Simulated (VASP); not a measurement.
Here is a VASP 6.6.1 calculation.

File INCAR:

```
ALGO = Normal ; EDIFF = 1E-6
ENCUT = 500 ; GGA = CA
GGA_COMPAT = False ; ISIF = 2
ISMEAR = 1 ; LASPH = True
LCHARG = True ; LELF = True
LREAL = False ; LVHAR = True
LWAVE = False ; NBANDS = 18
NELM = 120 ; PREC = Accurate
SIGMA = 0.05
```

Contents of KPOINTS:

```
k-points
0
Gamma
  7 7 4
```

POSCAR

```
Y
1.0
    2.9548604864      0.0000000000      0.0000000000
   -1.4774302432      2.5589842459      0.0000000000
    0.0000000000      0.0000000000      5.0221675601
Y
2
Direct
    0.3333333333      0.6666666667      0.2500000000
    0.6666666667      0.3333333333      0.7500000000
```

Potentials or basis: VASP PAW LDA potentials, release 64 (Y_sv).

Run with:

```sh
$ cat potpaw_LDA.64/Y_sv/POTCAR > POTCAR
$ mpirun -np 1 vasp_std > vasp.out
```

Problem. What does it give for the pressure?

Solution. 39.6 GPa.

Problem. Predict the band gap on the k mesh.

Solution. Zero (bands 11 and 12 overlap by 2.38 eV).

Stress tensor (GPa, compression positive):
```
39.52  0.00  0.00
 0.00 39.52  0.00
 0.00  0.00 39.82
```

Caveat: the cell stands under pressure.

The LDA single point behind this (2 atoms in its input) took 15 s (wall time) on one MPI rank of Intel Xeon 8481C. The host was shared, so the time is rough.
